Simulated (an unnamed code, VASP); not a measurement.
HgTe: VASP beside the unnamed code

File INCAR:

```
PREC     = Accurate       # precision mode
ENCUT    = 520            # plane-wave cutoff, eV
EDIFF    = 1E-7           # SCF threshold, eV
ISMEAR   = -1             # smearing method
SIGMA    = 0.02           # smearing width, eV
LREAL    = F              # projectors in reciprocal space
LASPH    = T              # aspherical terms in the spheres
NELM     = 60             # most SCF steps
ALGO     = Normal         # electronic algorithm
ISIF     = 2              # what is computed and relaxed
LWAVE    = F              # write WAVECAR
LCHARG   = F              # write CHGCAR
GGA      = PE             # functional
NBANDS   = 16             # bands
```

Contents of KPOINTS:

```
Automatic mesh
0
Gamma
  6 6 6
```

POSCAR

```
HgTe
1.0
    0.0840379840      3.2891578872      3.2891578872
    3.2891578872      0.0840379840      3.2891578872
    3.3731958712      3.3731958712      0.0000000000
Hg Te
1 1
Direct
    0.0053906256      0.0053906256     -0.0053906256
    0.2446093744      0.2446093744      0.2553906256
```

Input for the unnamed code:

```yaml
crystal:
  lattice:
    - [0.084037984, 3.2891578872, 3.2891578872]
    - [3.2891578872, 0.084037984, 3.2891578872]
    - [3.3731958712, 3.3731958712, 0.0]
  atoms:
    - { symbol: Hg, position: [0.0053906256, 0.0053906256, -0.0053906256] }
    - { symbol: Te, position: [0.2446093744, 0.2446093744, 0.2553906256] }
kpoints:
  mp_grid: { grid: [6, 6, 6] }
  band_path:
    path:
      - [0.0, 0.0, 0.0]
      - [-0.5, -0.5, 0.0]
      - [-0.375, -0.375, 0.25]
      - [-0.375, 0.0, 0.375]
      - [0.0, 0.0, 0.5]
      - [-0.5, -0.25, 0.25]
    npoints: 1
hamiltonian:
  xc: pbe
scf:
  occupations: { method: fermi_dirac, width: 0.02 }
  n_extra_bands: 4
output:
  forces: true
  stress: true
  eigenvalues: true
```

Change from the starting cell: shear_xy strain +5.1%.

Alike in both runs: task single point; functional PBE; k mesh 6 × 6 × 6; occupations fermi-dirac, width 0.02 eV; no spin polarisation.

```csv
,VASP,unnamed code
version,VASP 6.6.1,unnamed code
potentials or method,"VASP PAW PBE potentials, release 64 (Hg, Te)","plane waves, PAW"
plane-wave cutoff (eV),520,420
valence electrons in the cell,18,36
```

|  | VASP | unnamed code | unnamed code less VASP |
| --- | --- | --- | --- |
| pressure (GPa) | 1.3 | 1.3 | -0.05 |
| traceless stress, the component that is largest in VASP (GPa) | -0.97 | -0.97 | +0.002 |
| rms of the force components (eV/Å) | 0.005 | 0.005 | -0.0004 |

Atom by atom the forces differ by 0.000 eV/Å (rms over components). With one functional, cell and mesh, what is left measures potentials, basis and numerics. VASP's potentials hold 18 valence electrons a cell and the unnamed code's 36, so a difference there can come from the potentials and not from the codes.

Spin-orbit coupling is off throughout.
